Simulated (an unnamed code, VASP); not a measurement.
## Two plane-wave programs on BAs

```
CELL_PARAMETERS angstrom
3.16437 0.00000 0.00000
-1.58219 2.74043 0.00000
0.00000 0.00000 4.21704
ATOMIC_POSITIONS crystal
B 0.00000 0.00000 0.50000
As 0.00000 0.00000 0.00000
```

Alike in both runs: task relaxation of cell and atoms; functional PBE; k mesh 7 × 7 × 5; occupations gaussian, width 0.2 eV; no spin polarisation.

|  | VASP | unnamed code |
| --- | --- | --- |
| version | VASP 6.6.1 | unnamed code |
| potentials or method | VASP PAW PBE potentials, release 64 (B, As), cutoff 500 eV | scalar-relativistic, plane waves, PAW |
| valence electrons in the cell | 8 | 18 |

```csv
,VASP,unnamed code,unnamed code less VASP
"gap on the k mesh at the Fermi level, each at its own relaxed structure (eV)",none,none,-
relaxed volume (Å³/atom),13.79,13.72,-0.072
relaxed cell length with the largest relative difference (Å),2.754,2.747,-0.0070
```

A gap of «none» marks a metal or a gap that the smearing closes. VASP's potentials hold 8 valence electrons a cell and the unnamed code's 18, so a difference there can come from the potentials and not from the codes.

Noted on VASP's run: the volume moved by over 15 %.

Cost of the runs:

- unnamed code: 3.7 s of wall time on 1 thread of an AMD EPYC 9R45 (Zen 5), started by `dft run input.yaml --threads 1 --pin off --max-ram 2560MiB --backend cpu --events-out ev --progress --plain --runs-dir out`.

Each run was timed once on a shared host, so it is rough. The unnamed code's time covers its whole relaxation, of 7 steps. The unnamed code was a development build. These times show the scale of the cost.
